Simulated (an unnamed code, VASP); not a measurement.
Given: the input of a run of the unnamed code on InAs.

The input input.yaml:

```yaml
crystal:
  lattice:
    - [0.0, 2.9977443561, 2.9977443561]
    - [2.9977443561, 0.0, 2.9977443561]
    - [2.9977443561, 2.9977443561, 0.0]
  atoms:
    - { symbol: In, position: [0.0, 0.0, 0.0] }
    - { symbol: As, position: [0.75, 0.75, 0.75] }
hamiltonian:
  xc: r2scan50
  pseudopotentials: { kind: paw }
kpoints:
  mp_grid: { grid: [4, 4, 4] }
scf:
  occupations: { method: fermi_dirac, width: 0.05 }
output:
  forces: true
  stress: true
  eigenvalues: true
```

Potentials or basis: unnamed-code PAW.

Run with:

```bash
$ dft run input.yaml --threads 2 --pin off --max-ram 5632MiB --backend cpu --events-out ev --progress --plain --runs-dir out
```

Question: Translate it to VASP 6.6.1. Potentials there: VASP PAW PBE potentials, release 64 (In_d, As_d).

Answer: As run (the cutoff follows the program's own potentials):

Contents of POSCAR:

```
InAs
1.0
    0.0000000000      2.9977443561      2.9977443561
    2.9977443561      0.0000000000      2.9977443561
    2.9977443561      2.9977443561      0.0000000000
In As
1 1
Direct
    0.0000000000      0.0000000000      0.0000000000
    0.7500000000      0.7500000000      0.7500000000
```

INCAR.step1

```
SYSTEM = InAs
ALGO = Normal
EDIFF = 1E-5
ENCUT = 440
GGA = PE
GGA_COMPAT = .False.
ISIF = 2
ISMEAR = -1
LASPH = .True.
LREAL = .False.
LWAVE = .True.
NBANDS = 21
NELM = 120
PREC = Accurate
SIGMA = 0.05
```

Contents of INCAR.step2:

```
SYSTEM = InAs
AEXX = 0.5
ALGO = Normal
EDIFF = 1E-6
ENCUT = 440
GGA_COMPAT = .False.
ISIF = 2
ISMEAR = -1
ISTART = 1
LASPH = .True.
LCHARG = .True.
LELF = .True.
LHFCALC = .True.
LMIXTAU = .True.
LREAL = .False.
LVHAR = .True.
LWAVE = .False.
METAGGA = R2SCAN
NBANDS = 21
NELM = 120
PREC = Accurate
PRECFOCK = Normal
SIGMA = 0.05
```

Contents of KPOINTS:

```
k-points
0
Gamma
  4 4 4
  0 0 0
```

Potentials or basis: VASP PAW PBE potentials, release 64 (In_d, As_d).

Run with:

```sh
$ cat potpaw_PBE.64/In_d/POTCAR potpaw_PBE.64/As_d/POTCAR > POTCAR
$ cp INCAR.step1 INCAR
$ mpirun -np 1 vasp_std > vasp.out
$ cp INCAR.step2 INCAR
$ mpirun -np 1 vasp_std > vasp.out
```

Both were run:

|  | VASP | unnamed code | unnamed code less VASP |
| --- | --- | --- | --- |
| gap on the k mesh at the Fermi level (eV) | 3.03 | 2.94 | -0.085 |
| least direct gap on the mesh (eV) | 3.03 | 2.94 | -0.085 |

VASP's potentials were made for PBE, not for r2SCAN50.

The k mesh is coarse, so the values compare programs but aren't converged.

How long it took:

- unnamed code: 19 s of wall time on 2 threads of an Arm Neoverse V2, started by `dft run input.yaml --threads 2 --pin off --max-ram 5632MiB --backend cpu --events-out ev --progress --plain --runs-dir out`.

Each run was timed once on a host shared with other jobs, which can slow it. A time includes anything else that the run computed. The unnamed code was a development build. These times show the scale of the cost.
